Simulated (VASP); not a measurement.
# CsCaH3 (Pm-3m) in VASP: further runs, part 2 of 2

VASP 6.6.1. The steps go on from the part before.

### Step 3. Single point, LDA

This run uses another cell than the first one, of 20.26 Å³/atom.

File INCAR:

```
SYSTEM = CsCaH3
  PREC = Accurate
  ENCUT = 500
  EDIFF = 1E-6
  ISMEAR = 0
  SIGMA = 0.01
  LREAL = .FALSE.
  LASPH = .TRUE.
  NELM = 120
  ALGO = Normal
  ISIF = 2
  LWAVE = .FALSE.
  LCHARG = .FALSE.
  GGA = CA
  NBANDS = 19
  GGA_COMPAT = .FALSE.
```

File KPOINTS:

```
Automatic mesh
0
G
  4 4 4
  0 0 0
```

File POSCAR:

```
CsCaH3
1.0
    4.6619033932      0.0000000000      0.0000000000
    0.0000000000      4.6619033932      0.0000000000
    0.0000000000      0.0000000000      4.6619033932
Cs Ca H
1 1 3
Direct
    0.0000000000      0.0000000000      0.0000000000
    0.5000000000      0.5000000000      0.5000000000
    0.5000000000      0.0000000000      0.5000000000
    0.0000000000      0.5000000000      0.5000000000
    0.5000000000      0.5000000000      0.0000000000
```

Potentials or basis: VASP PAW LDA potentials, release 64 (Cs_sv, Ca_sv, H).

Command:

```sh
cat potpaw_LDA.64/Cs_sv/POTCAR potpaw_LDA.64/Ca_sv/POTCAR potpaw_LDA.64/H/POTCAR > POTCAR
mpirun -np 1 vasp_std > vasp.out
```

OUTCAR:

```text
SYSTEM = CsCaH3
   PREC = Accurate
   ENCUT = 500
   EDIFF = 1E-6
   ISMEAR = 0
   LREAL = .FALSE.
   LASPH = .TRUE.
   NELM = 120
   ISIF = 2
   GGA = CA

 ion  position               nearest neighbor table
   1  0.000  0.000  0.000-
   2  0.500  0.500  0.500-
   3  0.500  0.000  0.500-
   4  0.000  0.500  0.500-
   5  0.500  0.500  0.000-

  LATTYP: Found a simple cubic cell.
 ALAT       =     4.6619033932

  Lattice vectors:

 A1 = (   4.6619033932,   0.0000000000,   0.0000000000)
 A2 = (   0.0000000000,   4.6619033932,   0.0000000000)
 A3 = (   0.0000000000,   0.0000000000,   4.6619033932)

Analysis of symmetry for initial positions (statically):
=====================================================================
 Subroutine PRICEL returns:
 Original cell was already a primitive cell.

 Routine SETGRP: Setting up the symmetry group for a
 simple cubic supercell.

 Subroutine GETGRP returns: Found 48 space group operations
 (whereof 48 operations were pure point group operations)
 out of a pool of 48 trial point group operations.

The static configuration has the point symmetry O_h .

Analysis of symmetry for dynamics (positions and initial velocities):
=====================================================================
 Subroutine PRICEL returns:
 Original cell was already a primitive cell.

 Routine SETGRP: Setting up the symmetry group for a
 simple cubic supercell.

 Subroutine GETGRP returns: Found 48 space group operations
 (whereof 48 operations were pure point group operations)
 out of a pool of 48 trial point group operations.

The dynamic configuration has the point symmetry O_h .

 Subroutine INISYM returns: Found 48 space group operations
 (whereof 48 operations are pure point group operations),
 and found     1 'primitive' translations

----------------------------------------------------------------------------------------

                                     Primitive cell

  volume of cell :     101.3187

  direct lattice vectors                    reciprocal lattice vectors
     4.661903393  0.000000000  0.000000000     0.214504660  0.000000000  0.000000000
     0.000000000  4.661903393  0.000000000     0.000000000  0.214504660  0.000000000
     0.000000000  0.000000000  4.661903393     0.000000000  0.000000000  0.214504660

  length of vectors
     4.661903393  4.661903393  4.661903393     0.214504660  0.214504660  0.214504660

  position of ions in fractional coordinates (direct lattice)
     0.000000000  0.000000000  0.000000000
     0.500000000  0.500000000  0.500000000
     0.500000000  0.000000000  0.500000000
     0.000000000  0.500000000  0.500000000
     0.500000000  0.500000000  0.000000000

  ion indices of the primitive-cell ions
   primitive index   ion index
                 1           1
                 2           2
                 3           3
                 4           4
                 5           5

----------------------------------------------------------------------------------------

 KPOINTS: Automatic mesh

Automatic generation of k-mesh.
 Grid dimensions read from file:
 generate k-points for:    4    4    4

 Generating k-lattice:

  Cartesian coordinates                     Fractional coordinates (reciprocal lattice)
     0.053626165  0.000000000  0.000000000     0.250000000  0.000000000  0.000000000
     0.000000000  0.053626165  0.000000000     0.000000000  0.250000000  0.000000000
     0.000000000  0.000000000  0.053626165     0.000000000  0.000000000  0.250000000

  Length of vectors
     0.053626165  0.053626165  0.053626165

  Shift w.r.t. Gamma in fractional coordinates (k-lattice)
     0.000000000  0.000000000  0.000000000

 Subroutine IBZKPT returns following result:
 ===========================================

 Found     10 irreducible k-points:

 Following reciprocal coordinates:
            Coordinates               Weight
  0.000000  0.000000  0.000000      1.000000
  0.250000  0.000000  0.000000      6.000000
  0.500000  0.000000  0.000000      3.000000
  0.250000  0.250000  0.000000     12.000000
  0.500000  0.250000  0.000000     12.000000
  0.500000  0.500000  0.000000      3.000000
  0.250000  0.250000  0.250000      8.000000
  0.500000  0.250000  0.250000     12.000000
  0.500000  0.500000  0.250000      6.000000
  0.500000  0.500000  0.500000      1.000000
   k-points           NKPTS =     10   k-points in BZ     NKDIM =     10   number of bands    NBANDS=     19
   number of dos      NEDOS =    301   number of ions     NIONS =      5
   total plane-waves  NPLWV =  46656
   dimension x,y,z NGX =    36 NGY =   36 NGZ =   36
   dimension x,y,z NGXF=    72 NGYF=   72 NGZF=   72
   ions per type =               1   1   3
   NGX,Y,Z   is equivalent  to a cutoff of  12.84, 12.84, 12.84 a.u.
   NGXF,Y,Z  is equivalent  to a cutoff of  25.68, 25.68, 25.68 a.u.
 SYSTEM =  CsCaH3
   PREC   = accura    normal or accurate (medium, high low for compatibility)
   ISTART =      0    job   : 0-new  1-cont  2-samecut
   ICHARG =      2    charge: 1-file 2-atom 10-const
   ISPIN  =      1    spin polarized calculation?
   LNONCOLLINEAR =      F non collinear calculations
   LSORBIT =      F    spin-orbit coupling
   LASPH  =      T    aspherical Exc in radial PAW
   ENCUT  =  500.0 eV  36.75 Ry    6.06 a.u.   8.50  8.50  8.50*2*pi/ulx,y,z
   NELM   =    120;   NELMIN=  2; NELMDL= -5     # of ELM steps
   EDIFF  = 0.1E-05   stopping-criterion for ELM
   LREAL  =      F    real-space projection
   EDIFFG = 0.1E-04   stopping-criterion for IOM
   NSW    =      0    number of steps for IOM
   IBRION =     -1    ionic relax: 0-MD 1-quasi-New 2-CG
   NFREE  =      0    steps in history (QN), initial steepest desc. (CG)
   ISIF   =      2    stress and relaxation
   ISYM   =      2    0-nonsym 1-usesym 2-fastsym
   POTIM  = 0.5000    time-step for ionic-motion
   TEBEG  =    0.0;   TEEND  =   0.0 temperature during run
   PSTRESS=    0.0 pullay stress
   NELECT =      22.0000    total number of electrons
   NUPDOWN=      -1.0000    fix difference up-down
   EMIN   =  10.00;   EMAX   =-10.00  energy-range for DOS
   EFERMI =   0.00;   METHOD = LEGACY
   ISMEAR =     0;   SIGMA  =   0.01  broadening in eV -4-tet -1-fermi 0-gaus
   EFERMI_NEDOS =   21; number of points for ismear=-14 and -15
   IALGO  =     38    algorithm
   IMIX   =      4    mixing-type and parameters
     AMIX     =   0.40;   BMIX     =  1.00
     AMIX_MAG =   1.60;   BMIX_MAG =  1.00
  volume/ion in A,a.u.               =      20.26       136.75
  Fermi-wavevector in a.u.,A,eV,Ry     =   0.983979  1.859451 13.173358  0.968214
  Thomas-Fermi vector in A             =   2.115177
   LORBIT       =      0    0 simple, 1 ext, 2 COOP (PROOUT), +10 PAW based schemes
   GGA     = CA    functional components
   LHFCALC =     F    Hartree Fock is set to
   AEXX    =    0.0000 exact exchange contribution
   IVDW    =     0    specifies the selected vdW correction
   LEPSILON=     F    determine dielectric tensor
   LRPA    =     F    only Hartree local field effects (RPA)
 non-spin polarized calculation
 Gauss-broadening in eV      SIGMA  =   0.01
  energy-cutoff  :      500.00
  volume of cell :      101.32
 maximum number of plane-waves:      2612
 NGX is ok and might be reduce to    36

 number of electron      22.0000007 magnetization

 Free energy of the ion-electron system (eV)
  ---------------------------------------------------
  ext. energy  EPLUGINS =         0.00000000
  ---------------------------------------------------
  free energy    TOTEN  =       -15.84555523 eV

  energy without entropy =      -15.84555523  energy(sigma->0) =      -15.84555523

 E-fermi :  -0.5690     XC(G=0):  -8.2927

 val. band max:       -0.6530106095   @ k =   0.5000   0.5000   0.0000
 cond. band min:       2.1706007687   @ k =   0.5000   0.5000   0.0000
 fundamental gap:      2.8236113782
 Fermi energy:        -0.5690075538

 k-point     1 :       0.0000    0.0000    0.0000
  band No.  band energies     occupation
      1     -39.2636      2.00000
      2     -20.7947      2.00000
      3     -20.5651      2.00000
      4     -20.5651      2.00000
      5     -20.5651      2.00000
      6      -7.5258      2.00000
[... 197 lines left out ...]
      6      -7.8043      2.00000
[... 11 lines left out ...]
     18       7.8770      0.00000
     19       7.8770      0.00000

------------------------ aborting loop because EDIFF is reached ----------------------------------------

  FORCE on cell =-STRESS in cart. coord.  units (eV):
  Direction    XX          YY          ZZ          XY          YZ          ZX
  --------------------------------------------------------------------------------------
  -------------------------------------------------------------------------------------
  Total       -1.7820696     -1.7820696     -1.7820696      0.0000000     -0.0000000      0.0000000
  in kB      -28.1802880    -28.1802880    -28.1802880      0.0000000     -0.0000000      0.0000000
  external PRESSURE =     -28.1802880 kB  Pullay stress =       0.0000000 kB

 VOLUME and BASIS-vectors are now :
 -----------------------------------------------------------------------------
  energy-cutoff  :      500.00
  volume of cell :      101.32
      direct lattice vectors                 reciprocal lattice vectors
     4.661903393  0.000000000  0.000000000     0.214504660  0.000000000  0.000000000
     0.000000000  4.661903393  0.000000000     0.000000000  0.214504660  0.000000000
     0.000000000  0.000000000  4.661903393     0.000000000  0.000000000  0.214504660

 POSITION                                       TOTAL-FORCE (eV/Angst)
 -----------------------------------------------------------------------------------
      0.00000      0.00000      0.00000         0.000000      0.000000      0.000000
      2.33095      2.33095      2.33095         0.000000      0.000000      0.000000
      2.33095      0.00000      2.33095         0.000000      0.000000      0.000000
      0.00000      2.33095      2.33095         0.000000      0.000000      0.000000
      2.33095      2.33095      0.00000         0.000000      0.000000      0.000000
 -----------------------------------------------------------------------------------
    total drift:                                0.000000      0.000000      0.000000

  FREE ENERGIE OF THE ION-ELECTRON SYSTEM (eV)
  ---------------------------------------------------
  free  energy   TOTEN  =       -15.8455552343 eV

  energy  without entropy=      -15.8455552343  energy(sigma->0) =      -15.84555523
```

OSZICAR:

```text
N       E                     dE             d eps       ncg     rms          rms(c)
DAV:   1     0.141332980747E+03    0.14133E+03   -0.98675E+03   380   0.991E+02
DAV:   2    -0.765017356342E+01   -0.14898E+03   -0.14390E+03   470   0.240E+02
DAV:   3    -0.169981689221E+02   -0.93480E+01   -0.93186E+01   642   0.543E+01
DAV:   4    -0.173559029717E+02   -0.35773E+00   -0.35738E+00   565   0.773E+00
DAV:   5    -0.173674899370E+02   -0.11587E-01   -0.11586E-01   534   0.107E+00    0.651E+00
DAV:   6    -0.161804580497E+02    0.11870E+01   -0.11492E+00   422   0.407E+00    0.318E+00
DAV:   7    -0.158416193949E+02    0.33884E+00   -0.14895E+00   426   0.415E+00    0.755E-01
DAV:   8    -0.158505415975E+02   -0.89222E-02   -0.14755E-01   481   0.179E+00    0.323E-01
DAV:   9    -0.158455864788E+02    0.49551E-02   -0.12526E-02   455   0.496E-01    0.606E-02
DAV:  10    -0.158455602716E+02    0.26207E-04   -0.15788E-03   529   0.206E-01    0.248E-02
DAV:  11    -0.158455622485E+02   -0.19769E-05   -0.42254E-05   518   0.318E-02    0.212E-02
DAV:  12    -0.158455616307E+02    0.61786E-06   -0.52984E-05   552   0.508E-02    0.209E-02
DAV:  13    -0.158455552307E+02    0.64000E-05   -0.27289E-05   458   0.239E-02    0.667E-03
DAV:  14    -0.158455552343E+02   -0.35889E-08   -0.16739E-06   340   0.820E-03
   1 F= -.15845555E+02 E0= -.15845555E+02  d E =-.119495E-33
```

stdout:

```text
POSCAR found type information on POSCAR CsCaH
 POSCAR found :  3 types and       5 ions
 scaLAPACK will be used
 LDA part: xc-table for (Slater(with rela. corr.)+CA(PZ))
 , standard interpolation
 POSCAR, INCAR and KPOINTS ok, starting setup
 FFT: planning ... GRIDC
 FFT: planning ... GRID_SOFT
 FFT: planning ... GRID
 WAVECAR not read
 entering main loop
```

Wall time 28 s (1 thread of Intel Xeon 8259CL, shared host); peak memory 0.18 GiB.

Results:

- Free energy: -15.8456 eV
- Pressure: -2.8 GPa
- Band gap on the k mesh: 2.82 eV

Levels at points of the mesh, in eV from the valence-band top:
```csv
k point,band 9,band 10,band 11,band 12,band 13,band 14
"(0.00, 0.00, 0.00)",-2.74,-0.61,-0.61,5.33,5.33,5.33
"(0.50, 0.00, 0.00)",-1.23,-0.85,-0.34,4.71,5.12,5.12
"(0.50, 0.50, 0.00)",-1.43,0.00,0.00,2.82,4.23,4.23
"(0.50, 0.50, 0.50)",-0.57,-0.57,-0.57,4.42,4.42,4.42
```

Caveat: spin-orbit coupling is left out, which moves the levels of the heavy elements. A k mesh can miss the band edges.

### Step 4. Single point, LDA

This run uses another cell than the first one, of 20.79 Å³/atom.

File INCAR:

```
PREC = Accurate ; ENCUT = 500
EDIFF = 1E-6 ; ISMEAR = 0
SIGMA = 0.01 ; LREAL = F
LASPH = T ; NELM = 120
ALGO = Normal ; ISIF = 2
LWAVE = F ; LCHARG = F
GGA = CA ; NBANDS = 19
GGA_COMPAT = F
```

File KPOINTS:

```
Automatic mesh
0
Gamma
  4 4 4
```

Changes to POSCAR since step 3:

```diff
@@ -2,5 +2,5 @@
 1.0
-    4.6619033932      0.0000000000      0.0000000000
-    0.0000000000      4.6619033932      0.0000000000
-    0.0000000000      0.0000000000      4.6619033932
+    4.7019216887      0.0000000000      0.0000000000
+    0.0000000000      4.7019216887      0.0000000000
+    0.0000000000      0.0000000000      4.7019216887
 Cs Ca H
```

Command:

```sh
cat potpaw_LDA.64/Cs_sv/POTCAR potpaw_LDA.64/Ca_sv/POTCAR potpaw_LDA.64/H/POTCAR > POTCAR
mpirun -np 1 vasp_std > vasp.out
```

It took 32 s on 1 thread of Intel Xeon 8259CL, shared host; peak memory 0.18 GiB.

Results (log left out):

```yaml
Free_energy: -15.7972 eV
Pressure: -3.2 GPa
Band_gap_on_the_k_mesh: 2.85 eV
```

Levels at points of the mesh, in eV from the valence-band top:
| k point | band 8 | band 9 | band 10 | band 11 | band 12 | band 13 | band 14 | band 15 |
| --- | --- | --- | --- | --- | --- | --- | --- | --- |
| (0.00, 0.00, 0.00) | -6.88 | -2.67 | -0.55 | -0.55 | 5.30 | 5.30 | 5.30 | 6.25 |
| (0.50, 0.00, 0.00) | -6.85 | -1.22 | -0.81 | -0.29 | 4.74 | 5.09 | 5.09 | 5.35 |
| (0.50, 0.50, 0.00) | -6.81 | -1.37 | 0.00 | 0.00 | 2.85 | 4.24 | 4.24 | 4.92 |
| (0.50, 0.50, 0.50) | -7.14 | -0.53 | -0.53 | -0.53 | 4.39 | 4.39 | 4.39 | 4.64 |

Caveat: the cell stands under tension; spin-orbit coupling is left out, which moves the levels of the heavy elements. A k mesh can miss the band edges.

### Step 5. Single point, LDA

This run uses another cell than the first one, of 21.32 Å³/atom.

File INCAR:

```
PREC     = Accurate       # precision mode
ENCUT    = 500            # plane-wave cutoff, eV
EDIFF    = 1E-6           # SCF threshold, eV
ISMEAR   = 0              # smearing method
SIGMA    = 0.01           # smearing width, eV
LREAL    = F              # projectors in reciprocal space
LASPH    = T              # aspherical terms in the spheres
NELM     = 120            # most SCF steps
ALGO     = Normal         # electronic algorithm
ISIF     = 2              # what is computed and relaxed
LWAVE    = F              # write WAVECAR
LCHARG   = T              # write CHGCAR
GGA      = CA             # functional
LELF     = T              # ELF
LVHAR    = T            
NBANDS   = 19             # bands
GGA_COMPAT= F
```

File KPOINTS:

```
regular mesh
0
Gamma
  4 4 4
```

Changes to POSCAR since step 4:

```diff
@@ -2,5 +2,5 @@
 1.0
-    4.7019216887      0.0000000000      0.0000000000
-    0.0000000000      4.7019216887      0.0000000000
-    0.0000000000      0.0000000000      4.7019216887
+    4.7412701431      0.0000000000      0.0000000000
+    0.0000000000      4.7412701431      0.0000000000
+    0.0000000000      0.0000000000      4.7412701431
 Cs Ca H
```

Command:

```sh
cat potpaw_LDA.64/Cs_sv/POTCAR potpaw_LDA.64/Ca_sv/POTCAR potpaw_LDA.64/H/POTCAR > POTCAR
mpirun -np 1 vasp_std > vasp.out
```

It took 37 s on 1 thread of Intel Xeon 8259CL, shared host; peak memory 0.18 GiB.

It converged, with:

```yaml
Free_energy: -15.7424 eV
Pressure: -3.6 GPa
Band_gap_on_the_k_mesh: 2.87 eV
```

Levels at points of the mesh, in eV from the valence-band top:
| k point | band 9 | band 10 | band 11 | band 12 | band 13 | band 14 |
| --- | --- | --- | --- | --- | --- | --- |
| (0.00, 0.00, 0.00) | -2.61 | -0.49 | -0.49 | 5.28 | 5.28 | 5.28 |
| (0.50, 0.00, 0.00) | -1.21 | -0.78 | -0.24 | 4.77 | 5.06 | 5.06 |
| (0.50, 0.50, 0.00) | -1.30 | 0.00 | 0.00 | 2.87 | 4.25 | 4.25 |
| (0.50, 0.50, 0.50) | -0.49 | -0.49 | -0.49 | 4.35 | 4.35 | 4.35 |

Caveat: the cell stands under tension; spin-orbit coupling is left out, which moves the levels of the heavy elements.

### Step 6. Overview

| cell | gap on the mesh (eV) | pressure (GPa) |
| --- | --- | --- |
| a = 4.580 Å, 5 atoms | 2.76 | -1.8 |
| a = 4.662 Å, 5 atoms | 2.82 | -2.8 |
| a = 4.702 Å, 5 atoms | 2.85 | -3.2 |
| a = 4.741 Å, 5 atoms | 2.87 | -3.6 |

Alike in all rows: task single point; level LDA; potentials or basis VASP PAW LDA potentials, release 64 (Cs_sv, Ca_sv, H); no spin polarisation; k mesh 4 × 4 × 4; cutoff (eV) 500; smearing gaussian 0.01 eV.

Caveats: spin-orbit coupling is left out, which moves the levels of the heavy elements; the cell stands under tension (at least some runs).

Absolute energies hang on the potentials; compare differences alone.
